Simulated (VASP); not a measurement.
Input of a VASP 6.6.1 run:

The input INCAR:

```
PREC = Accurate
ENCUT = 520
EDIFF = 1E-6
ISMEAR = 0
SIGMA = 0.01
LREAL = F
LASPH = T
NELM = 120
ALGO = Normal
ISIF = 2
LWAVE = F
LCHARG = F
LDIPOL = T
IDIPOL = 3
DIPOL = 0.5 0.5 0.293
GGA = CA
NBANDS = 19
GGA_COMPAT = F
NELMDL = -8
```

File KPOINTS:

```
Automatic mesh
0
Gamma
  12 12 1
```

File POSCAR:

```
SrBrF
1.0
    3.9622680323      0.0000000000      0.0000000000
   -1.9811340161      3.4314247726      0.0000000000
    0.0000000000      0.0000000000     30.7211195200
Sr F Br
1 1 1
Direct
    0.3333333333      0.6666666667      0.3028748708
    0.6666666667      0.3333333333      0.3373752584
    0.6666666667      0.3333333333      0.2386240924
```

Potentials or basis: VASP PAW LDA potentials, release 64 (Sr_sv, F, Br).

Command:

```sh
$ cat potpaw_LDA.64/Sr_sv/POTCAR potpaw_LDA.64/F/POTCAR potpaw_LDA.64/Br/POTCAR > POTCAR
$ mpirun -np 1 vasp_std > vasp.out
```

Task: Estimate the largest force.

Result: 0.320 eV/Å.

Task: What does it give for the band gap on the k mesh?

Result: 3.38 eV.

Forces in eV/Å, atoms in the order of the input:
```
Sr   0.000  0.000 -0.016
F    0.000  0.000 -0.304
Br   0.000  0.000  0.320
```

The LDA single point behind this (3 atoms in its input) took 10 min of wall time on one MPI rank of Intel Xeon 8259CL. The host was shared with other jobs, which can slow a run.
